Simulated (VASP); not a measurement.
# ZnS (F-43m) in VASP: a series of runs

Runs on ZnS. Level: r2SCAN+rVV10. Tasks: single point, relaxation of cell and atoms.

All numbers are computed with VASP 6.6.1; they aren't measurements. Logs are shortened: lines on timing, memory, paths and dates and some standing lists are left out, and cuts for length are marked.

## (1) The cell of the first run

The structure is cubic, space group F-43m (No. 216). Conventional cell: a = 5.370 Å, b = 5.370 Å, c = 5.370 Å, α = 90.00°, β = 90.00°, γ = 90.00°. Within 3.1 Å of Zn (site symmetry -43m) lie 4 S at 2.33 Å. S (site symmetry -43m) has 4 Zn at 2.33 Å within 3.1 Å.

## (2) Single point, r2SCAN+rVV10

POSCAR

```
ZnS
1.0
    0.0000000000      2.6850000000      2.6850000000
    2.6850000000      0.0000000000      2.6850000000
    2.6850000000      2.6850000000      0.0000000000
Zn S
1 1
Direct
    0.0000000000      0.0000000000      0.0000000000
    0.2500000000      0.2500000000      0.2500000000
```

INCAR.step1

```
SYSTEM = ZnS
ALGO = Normal
EDIFF = 1E-5
ENCUT = 550
GGA = PE
GGA_COMPAT = .FALSE.
ISMEAR = 0
LASPH = .TRUE.
LCHARG = .FALSE.
LREAL = .FALSE.
LWAVE = .TRUE.
NBANDS = 16
NELM = 120
PREC = Accurate
SIGMA = 0.02
```

INCAR.step2

```
SYSTEM = ZnS
ALGO = Normal
BPARAM = 11.95
CPARAM = 0.0093
EDIFF = 1E-6
ENCUT = 550
GGA_COMPAT = .FALSE.
ISIF = 2
ISMEAR = 0
ISTART = 1
IVDW_NL = 2
LASPH = .TRUE.
LCHARG = .FALSE.
LMIXTAU = .TRUE.
LREAL = .FALSE.
LUSE_VDW = .TRUE.
LWAVE = .FALSE.
METAGGA = R2SCAN
NBANDS = 16
NELM = 120
PREC = Accurate
SIGMA = 0.02
```

KPOINTS

```
k-points
0
G
  8 8 8
  0 0 0
```

Potentials or basis: VASP PAW PBE potentials, release 64 (Zn, S).

Run with:

```sh
$ cat potpaw_PBE.64/Zn/POTCAR potpaw_PBE.64/S/POTCAR > POTCAR
$ cp INCAR.step1 INCAR
$ mpirun -np 1 vasp_std > vasp.out
$ cp INCAR.step2 INCAR
$ mpirun -np 1 vasp_std > vasp.out
```

OUTCAR:

```text
SYSTEM = ZnS
   BPARAM = 11.95
   EDIFF = 1E-6
   ENCUT = 550
   ISIF = 2
   ISMEAR = 0
   ISTART = 1
   IVDW_NL = 2
   LASPH = .TRUE.
   LREAL = .FALSE.
   METAGGA = R2SCAN
   NELM = 120
   PREC = Accurate

 ion  position               nearest neighbor table
   1  0.000  0.000  0.000-   2 2.33   2 2.33   2 2.33   2 2.33
   2  0.250  0.250  0.250-   1 2.33   1 2.33   1 2.33   1 2.33

  LATTYP: Found a face centered cubic cell.
 ALAT       =     5.3700000000

  Lattice vectors:

 A1 = (   0.0000000000,   2.6850000000,   2.6850000000)
 A2 = (   2.6850000000,   0.0000000000,   2.6850000000)
 A3 = (   2.6850000000,   2.6850000000,   0.0000000000)

Analysis of symmetry for initial positions (statically):
=====================================================================
 Subroutine PRICEL returns:
 Original cell was already a primitive cell.

 Routine SETGRP: Setting up the symmetry group for a
 face centered cubic supercell.

 Subroutine GETGRP returns: Found 24 space group operations
 (whereof 24 operations were pure point group operations)
 out of a pool of 48 trial point group operations.

The static configuration has the point symmetry T_d .

Analysis of symmetry for dynamics (positions and initial velocities):
=====================================================================
 Subroutine PRICEL returns:
 Original cell was already a primitive cell.

 Routine SETGRP: Setting up the symmetry group for a
 face centered cubic supercell.

 Subroutine GETGRP returns: Found 24 space group operations
 (whereof 24 operations were pure point group operations)
 out of a pool of 48 trial point group operations.

The dynamic configuration has the point symmetry T_d .

 Subroutine INISYM returns: Found 24 space group operations
 (whereof 24 operations are pure point group operations),
 and found     1 'primitive' translations

----------------------------------------------------------------------------------------

                                     Primitive cell

  volume of cell :      38.7135

  direct lattice vectors                    reciprocal lattice vectors
     0.000000000  2.685000000  2.685000000    -0.186219739  0.186219739  0.186219739
     2.685000000  0.000000000  2.685000000     0.186219739 -0.186219739  0.186219739
     2.685000000  2.685000000  0.000000000     0.186219739  0.186219739 -0.186219739

  length of vectors
     3.797163415  3.797163415  3.797163415     0.322542050  0.322542050  0.322542050

  position of ions in fractional coordinates (direct lattice)
     0.000000000  0.000000000  0.000000000
     0.250000000  0.250000000  0.250000000

  ion indices of the primitive-cell ions
   primitive index   ion index
                 1           1
                 2           2

----------------------------------------------------------------------------------------

 KPOINTS: k-points

Automatic generation of k-mesh.
 Grid dimensions read from file:
 generate k-points for:    8    8    8

 Generating k-lattice:

  Cartesian coordinates                     Fractional coordinates (reciprocal lattice)
    -0.023277467  0.023277467  0.023277467     0.125000000  0.000000000  0.000000000
     0.023277467 -0.023277467  0.023277467     0.000000000  0.125000000  0.000000000
     0.023277467  0.023277467 -0.023277467     0.000000000  0.000000000  0.125000000

  Length of vectors
     0.040317756  0.040317756  0.040317756

  Shift w.r.t. Gamma in fractional coordinates (k-lattice)
     0.000000000  0.000000000  0.000000000

 Subroutine IBZKPT returns following result:
 ===========================================

 Found     29 irreducible k-points:

 Following reciprocal coordinates:
            Coordinates               Weight
  0.000000  0.000000  0.000000      1.000000
  0.125000  0.000000  0.000000      8.000000
  0.250000  0.000000  0.000000      8.000000
  0.375000  0.000000  0.000000      8.000000
  0.500000  0.000000  0.000000      4.000000
  0.125000  0.125000  0.000000      6.000000
[... 16 lines left out ...]
  0.500000  0.250000  0.125000     48.000000
 -0.375000  0.250000  0.125000     24.000000
 [... further k-points ...]
   k-points           NKPTS =     29   k-points in BZ     NKDIM =     29   number of bands    NBANDS=     16
   number of dos      NEDOS =    301   number of ions     NIONS =      2
   total plane-waves  NPLWV =  27000
   dimension x,y,z NGX =    30 NGY =   30 NGZ =   30
   dimension x,y,z NGXF=    60 NGYF=   60 NGZF=   60
   ions per type =               1   1
   NGX,Y,Z   is equivalent  to a cutoff of  13.13, 13.13, 13.13 a.u.
   NGXF,Y,Z  is equivalent  to a cutoff of  26.27, 26.27, 26.27 a.u.
 SYSTEM =  ZnS
   PREC   = accura    normal or accurate (medium, high low for compatibility)
   ISTART =      1    job   : 0-new  1-cont  2-samecut
   ICHARG =      0    charge: 1-file 2-atom 10-const
   ISPIN  =      1    spin polarized calculation?
   LNONCOLLINEAR =      F non collinear calculations
   LSORBIT =      F    spin-orbit coupling
   LASPH  =      T    aspherical Exc in radial PAW
   ENCUT  =  550.0 eV  40.42 Ry    6.36 a.u.   7.26  7.26  7.26*2*pi/ulx,y,z
   NELM   =    120;   NELMIN=  2; NELMDL=  0     # of ELM steps
   EDIFF  = 0.1E-05   stopping-criterion for ELM
   LREAL  =      F    real-space projection
   EDIFFG = 0.1E-04   stopping-criterion for IOM
   NSW    =      0    number of steps for IOM
   IBRION =     -1    ionic relax: 0-MD 1-quasi-New 2-CG
   NFREE  =      0    steps in history (QN), initial steepest desc. (CG)
   ISIF   =      2    stress and relaxation
   ISYM   =      2    0-nonsym 1-usesym 2-fastsym
   POTIM  = 0.5000    time-step for ionic-motion
   TEBEG  =    0.0;   TEEND  =   0.0 temperature during run
   PSTRESS=    0.0 pullay stress
   NELECT =      18.0000    total number of electrons
   NUPDOWN=      -1.0000    fix difference up-down
   EMIN   =  10.00;   EMAX   =-10.00  energy-range for DOS
   EFERMI =   0.00;   METHOD = LEGACY
   ISMEAR =     0;   SIGMA  =   0.02  broadening in eV -4-tet -1-fermi 0-gaus
   EFERMI_NEDOS =   21; number of points for ismear=-14 and -15
   IALGO  =     38    algorithm
   IMIX   =      4    mixing-type and parameters
     AMIX     =   0.40;   BMIX     =  1.00
     AMIX_MAG =   1.60;   BMIX_MAG =  1.00
  volume/ion in A,a.u.               =      19.36       130.63
  Fermi-wavevector in a.u.,A,eV,Ry     =   1.268269  2.396681 21.885056  1.608506
  Thomas-Fermi vector in A             =   2.401373
   LORBIT       =      0    0 simple, 1 ext, 2 COOP (PROOUT), +10 PAW based schemes
   METAGGA = R2SCAN    functional components
   LHFCALC =     F    Hartree Fock is set to
   AEXX    =    0.0000 exact exchange contribution
   IVDW_NL    =     2    kernel type
   BPARAM     =11.9500
   IVDW    =     0    specifies the selected vdW correction
   LEPSILON=     F    determine dielectric tensor
   LRPA    =     F    only Hartree local field effects (RPA)
 non-spin polarized calculation
 Gauss-broadening in eV      SIGMA  =   0.02
  energy-cutoff  :      550.00
  volume of cell :       38.71
 maximum number of plane-waves:      1158
 NGX is ok and might be reduce to    30

 number of electron      18.0000014 magnetization

 Free energy of the ion-electron system (eV)
  ---------------------------------------------------
  ext. energy  EPLUGINS =         0.00000000
  ---------------------------------------------------
  free energy    TOTEN  =       -18.35989488 eV

  energy without entropy =      -18.35989488  energy(sigma->0) =      -18.35989488

 E-fermi :   2.1416     XC(G=0): -10.4429

 val. band max:        2.0034054555   @ k =   0.0000   0.0000   0.0000
 cond. band min:       4.7155220446   @ k =   0.0000   0.0000   0.0000
 fundamental gap:      2.7121165891
 Fermi energy:         2.1416495993

 k-point     1 :       0.0000    0.0000    0.0000
  band No.  band energies     occupation
      1     -11.8198      2.00000
      2      -4.5672      2.00000
      3      -4.5672      2.00000
      4      -4.5672      2.00000
      5      -3.9952      2.00000
      6      -3.9952      2.00000
[... 8 lines left out ...]
     15      14.3132      0.00000
     16      14.5710      0.00000

 k-point     2 :       0.1250    0.0000    0.0000
  band No.  band energies     occupation
      1     -11.6958      2.00000
      2      -4.5661      2.00000
      3      -4.5440      2.00000
      4      -4.5440      2.00000
      5      -3.9969      2.00000
      6      -3.9969      2.00000
[... 8 lines left out ...]
     15      13.6820      0.00000
     16      15.3676      0.00000

 k-point     3 :       0.2500    0.0000    0.0000
  band No.  band energies     occupation
      1     -11.3716      2.00000
      2      -4.5176      2.00000
      3      -4.4927      2.00000
      4      -4.4927      2.00000
      5      -3.9937      2.00000
      6      -3.9937      2.00000
[... 8 lines left out ...]
     15      13.4887      0.00000
     16      14.7583      0.00000

 k-point     4 :       0.3750    0.0000    0.0000
  band No.  band energies     occupation
      1     -11.0028      2.00000
      2      -4.4509      2.00000
      3      -4.4509      2.00000
      4      -4.2904      2.00000
      5      -3.9764      2.00000
      6      -3.9764      2.00000
[... 8 lines left out ...]
     15      14.7004      0.00000
     16      14.7004      0.00000
[... 324 lines left out ...]
 k-point    22 :       0.3750    0.2500    0.1250
  band No.  band energies     occupation
      1     -11.1172      2.00000
      2      -4.5425      2.00000
      3      -4.4206      2.00000
      4      -4.3935      2.00000
      5      -4.0206      2.00000
      6      -3.9548      2.00000
[... 8 lines left out ...]
     15      15.4690      0.00000
     16      17.8363      0.00000

 k-point    23 :       0.5000    0.2500    0.1250
  band No.  band energies     occupation
      1     -10.8086      2.00000
      2      -4.4443      2.00000
      3      -4.3847      2.00000
      4      -4.2318      2.00000
      5      -3.9780      2.00000
      6      -3.9262      2.00000
[... 8 lines left out ...]
     15      16.5833      0.00000
     16      17.0934      0.00000

 k-point    24 :      -0.3750    0.2500    0.1250
  band No.  band energies     occupation
      1     -10.6702      2.00000
      2      -4.4242      2.00000
      3      -4.3610      2.00000
      4      -4.0622      2.00000
      5      -3.9841      2.00000
      6      -3.7213      2.00000
[... 8 lines left out ...]
     15      16.1752      0.00000
     16      17.0859      0.00000

 [... further k-points ...]

------------------------ aborting loop because EDIFF is reached ----------------------------------------

  FORCE on cell =-STRESS in cart. coord.  units (eV):
  Direction    XX          YY          ZZ          XY          YZ          ZX
  --------------------------------------------------------------------------------------
  -------------------------------------------------------------------------------------
  Total       -0.0000899     -0.0000899     -0.0000899      0.0000000     -0.0000000     -0.0000000
  in kB       -0.0037215     -0.0037215     -0.0037215      0.0000000     -0.0000000     -0.0000000
  external PRESSURE =      -0.0037215 kB  Pullay stress =       0.0000000 kB

 VOLUME and BASIS-vectors are now :
 -----------------------------------------------------------------------------
  energy-cutoff  :      550.00
  volume of cell :       38.71
      direct lattice vectors                 reciprocal lattice vectors
     0.000000000  2.685000000  2.685000000    -0.186219739  0.186219739  0.186219739
     2.685000000  0.000000000  2.685000000     0.186219739 -0.186219739  0.186219739
     2.685000000  2.685000000  0.000000000     0.186219739  0.186219739 -0.186219739

 POSITION                                       TOTAL-FORCE (eV/Angst)
 -----------------------------------------------------------------------------------
      0.00000      0.00000      0.00000         0.000000      0.000000      0.000000
      1.34250      1.34250      1.34250        -0.000000     -0.000000     -0.000000
 -----------------------------------------------------------------------------------
    total drift:                               -0.000001     -0.000001     -0.000001

  FREE ENERGIE OF THE ION-ELECTRON SYSTEM (eV)
  ---------------------------------------------------
  free  energy   TOTEN  =       -18.3598948768 eV

  energy  without entropy=      -18.3598948768  energy(sigma->0) =      -18.35989488
```

Wall time 2.3 min (1 thread of Intel Xeon 8481C, shared host); peak memory 0.29 GiB.

What came out:

```
Free energy            : -18.3599 eV
Pressure               : 0.0 GPa
Band gap on the k mesh : 2.71 eV
```

Caveat: the PAW data sets were made with another functional, which shifts forces and pressure a little.

## (3) Single point, r2SCAN+rVV10

POSCAR is that of step 2.

INCAR.step1

```
SYSTEM = ZnS
  ALGO = Normal
  EDIFF = 1E-5
  ENCUT = 550
  GGA = PE
  GGA_COMPAT = .False.
  ISMEAR = 0
  LASPH = .True.
  LCHARG = .False.
  LREAL = .False.
  LWAVE = .True.
  NBANDS = 16
  NELM = 120
  PREC = Accurate
  SIGMA = 0.1
```

INCAR.step2

```
SYSTEM = ZnS
  ALGO = Normal
  BPARAM = 11.95
  CPARAM = 0.0093
  EDIFF = 1E-6
  ENCUT = 550
  GGA_COMPAT = .False.
  ISIF = 2
  ISMEAR = 0
  ISTART = 1
  IVDW_NL = 2
  LASPH = .True.
  LCHARG = .False.
  LMIXTAU = .True.
  LREAL = .False.
  LUSE_VDW = .True.
  LWAVE = .False.
  METAGGA = R2SCAN
  NBANDS = 16
  NELM = 120
  PREC = Accurate
  SIGMA = 0.1
```

KPOINTS

```
k-points
0
Gamma
  6 6 6
  0 0 0
```

Potentials or basis: VASP PAW PBE potentials, release 64 (Zn, S).

Run with:

```sh
$ cat potpaw_PBE.64/Zn/POTCAR potpaw_PBE.64/S/POTCAR > POTCAR
$ cp INCAR.step1 INCAR
$ mpirun -np 1 vasp_std > vasp.out
$ cp INCAR.step2 INCAR
$ mpirun -np 1 vasp_std > vasp.out
```

It took 100 s on 1 thread of Intel Xeon (Emerald Rapids), shared host; peak memory 0.28 GiB.

Results (log left out):

```yaml
Free_energy: -18.3574 eV
Pressure: 0.0 GPa
Band_gap_on_the_k_mesh: 2.71 eV
```

Levels at points of the mesh, in eV from the valence-band top:
```csv
k point,band 5,band 6,band 7,band 8,band 9,band 10,band 11,band 12,band 13,band 14
"(0.00, 0.00, 0.00)",-6.00,-6.00,0.00,0.00,0.00,2.71,6.87,6.87,6.87,12.31
"(0.50, 0.00, 0.00)",-5.97,-5.80,-5.55,-0.92,-0.92,3.82,7.35,7.35,9.40,12.88
"(0.50, 0.50, 0.00)",-5.92,-5.78,-4.70,-2.36,-2.36,3.61,4.44,11.85,12.94,12.94
```

Caveat: the PAW data sets were made with another functional, which shifts forces and pressure a little.

## (4) Single point, r2SCAN+rVV10

POSCAR is that of step 3.

INCAR.step1

```
ALGO     = Normal         # electronic algorithm
EDIFF    = 1E-5           # SCF threshold, eV
ENCUT    = 550            # plane-wave cutoff, eV
GGA      = PE             # functional
GGA_COMPAT= False        
ISMEAR   = 0              # smearing method
LASPH    = True           # aspherical terms in the spheres
LCHARG   = False          # write CHGCAR
LREAL    = False          # projectors in reciprocal space
LWAVE    = True           # write WAVECAR
NBANDS   = 16             # bands
NELM     = 120            # most SCF steps
PREC     = Accurate       # precision mode
SIGMA    = 0.02           # smearing width, eV
```

INCAR.step2

```
ALGO     = Normal         # electronic algorithm
BPARAM   = 11.95        
CPARAM   = 0.0093       
EDIFF    = 1E-6           # SCF threshold, eV
ENCUT    = 550            # plane-wave cutoff, eV
GGA_COMPAT= False        
ISIF     = 2              # what is computed and relaxed
ISMEAR   = 0              # smearing method
ISTART   = 1            
IVDW_NL  = 2            
LASPH    = True           # aspherical terms in the spheres
LCHARG   = False          # write CHGCAR
LMIXTAU  = True         
LREAL    = False          # projectors in reciprocal space
LUSE_VDW = True         
LWAVE    = False          # write WAVECAR
METAGGA  = R2SCAN         # meta-GGA
NBANDS   = 16             # bands
NELM     = 120            # most SCF steps
PREC     = Accurate       # precision mode
SIGMA    = 0.02           # smearing width, eV
```

KPOINTS

```
k-points
0
Gamma
  8 8 8
```

Run with:

```sh
$ cat potpaw_PBE.64/Zn/POTCAR potpaw_PBE.64/S/POTCAR > POTCAR
$ cp INCAR.step1 INCAR
$ mpirun -np 1 vasp_std > vasp.out
$ cp INCAR.step2 INCAR
$ mpirun -np 1 vasp_std > vasp.out
```

Run time: 2.1 min. Hardware: 1 thread of Intel Xeon 8481C, shared host; peak memory 0.29 GiB.

Results (log left out):

```yaml
Free_energy: -18.3599 eV
Pressure: 0.0 GPa
Band_gap_on_the_k_mesh: 2.71 eV
```

Levels at points of the mesh, in eV from the valence-band top:
```tsv
k point	band 5	band 6	band 7	band 8	band 9	band 10	band 11	band 12	band 13	band 14
(0.00, 0.00, 0.00)	-6.00	-6.00	0.00	0.00	0.00	2.71	6.87	6.87	6.87	12.31
(0.50, 0.00, 0.00)	-5.97	-5.80	-5.54	-0.92	-0.92	3.82	7.35	7.35	9.41	12.88
(0.50, 0.50, 0.00)	-5.92	-5.78	-4.70	-2.36	-2.36	3.61	4.44	11.85	12.94	12.94
```

Caveat: the PAW data sets were made with another functional, which shifts forces and pressure a little.

## (5) Relaxation of cell and atoms, r2SCAN+rVV10

POSCAR is that of step 4.

INCAR.step1

```
  PREC = Accurate
  ENCUT = 550
  ISMEAR = 0
  SIGMA = 0.02
  LREAL = F
  LASPH = T
  NELM = 120
  GGA = PE
  ALGO = Normal
  EDIFF = 1E-5
  LWAVE = T
  LCHARG = F
  GGA_COMPAT = F
  IBRION = 2
  ISIF = 3
  EDIFFG = -0.005
  NELMIN = 4
  NSW = 100
```

INCAR.step2

```
  PREC = Accurate
  ENCUT = 550
  EDIFF = 1E-7
  ISMEAR = 0
  SIGMA = 0.02
  LREAL = F
  LASPH = T
  NELM = 120
  ALGO = Normal
  ISIF = 3
  LWAVE = F
  LCHARG = F
  METAGGA = R2SCAN
  LMIXTAU = T
  LUSE_VDW = T
  IVDW_NL = 2
  BPARAM = 11.95
  CPARAM = 0.0093
  IBRION = 2
  NSW = 100
  EDIFFG = -0.002
  ISTART = 1
  GGA_COMPAT = F
  NELMIN = 4
```

KPOINTS

```
Automatic mesh
0
Gamma
  8 8 8
```

Run with:

```sh
$ cat potpaw_PBE.64/Zn/POTCAR potpaw_PBE.64/S/POTCAR > POTCAR
$ cp INCAR.step1 INCAR
$ mpirun -np 1 vasp_std > vasp.out
$ cp INCAR.step2 INCAR
$ mpirun -np 1 vasp_std > vasp.out
```

Wall time 3.9 min (1 thread of Intel Xeon 8481C, shared host); peak memory 0.3 GiB.

It converged, with:

```
Free energy                           : -18.3599 eV
Relaxed volume                        : 19.36 Å³/atom
Relaxed cell                          : a = 3.798 Å, b = 3.798 Å, c = 3.798 Å, α = 60.00°, β = 60.00°, γ = 60.00°
Space group after relaxing (to 0.1 Å) : F-43m (No. 216)
Ionic steps                           : 2
Pressure after relaxing               : 0.0 GPa
Band gap on the k mesh                : 2.71 eV
```

Final structure:
```xyz
2
Lattice="0.0000 2.6854 2.6854 2.6854 0.0000 2.6854 2.6854 2.6854 0.0000" Properties=species:S:1:pos:R:3 pbc="T T T"
Zn    2.6854    2.6854    0.0000
S     1.3427    1.3427    1.3427
```

Levels at points of the mesh, in eV from the valence-band top:
```csv
k point,band 5,band 6,band 7,band 8,band 9,band 10,band 11,band 12,band 13
"(0.00, 0.00, 0.00)",-6.00,-6.00,0.00,0.00,0.00,2.71,6.87,6.87,6.87
"(0.50, 0.00, 0.00)",-5.97,-5.80,-5.54,-0.92,-0.92,3.82,7.35,7.35,9.40
"(0.50, 0.50, 0.00)",-5.92,-5.78,-4.69,-2.36,-2.36,3.62,4.44,11.85,12.93
```

Caveat: the PAW data sets were made with another functional, which shifts forces and pressure a little.

## (6) Summary

| task | cell | k mesh | smearing | gap on the mesh (eV) | pressure (GPa) |
| --- | --- | --- | --- | --- | --- |
| single point | as given | 8 × 8 × 8 | gaussian 0.02 eV | 2.71 | 0.0 |
| single point | as given | 6 × 6 × 6 | gaussian 0.1 eV | 2.71 | 0.0 |
| relaxation of cell and atoms | relaxed | 8 × 8 × 8 | gaussian 0.02 eV | 2.71 | 0.0 |

Alike in all rows: level r2SCAN+rVV10; potentials or basis VASP PAW PBE potentials, release 64 (Zn, S); no spin polarisation; cutoff (eV) 550.

Caveats: the PAW data sets were made with another functional, which shifts forces and pressure a little.

Total energies depend on the potentials used, so only differences within one code and one set of settings carry meaning.
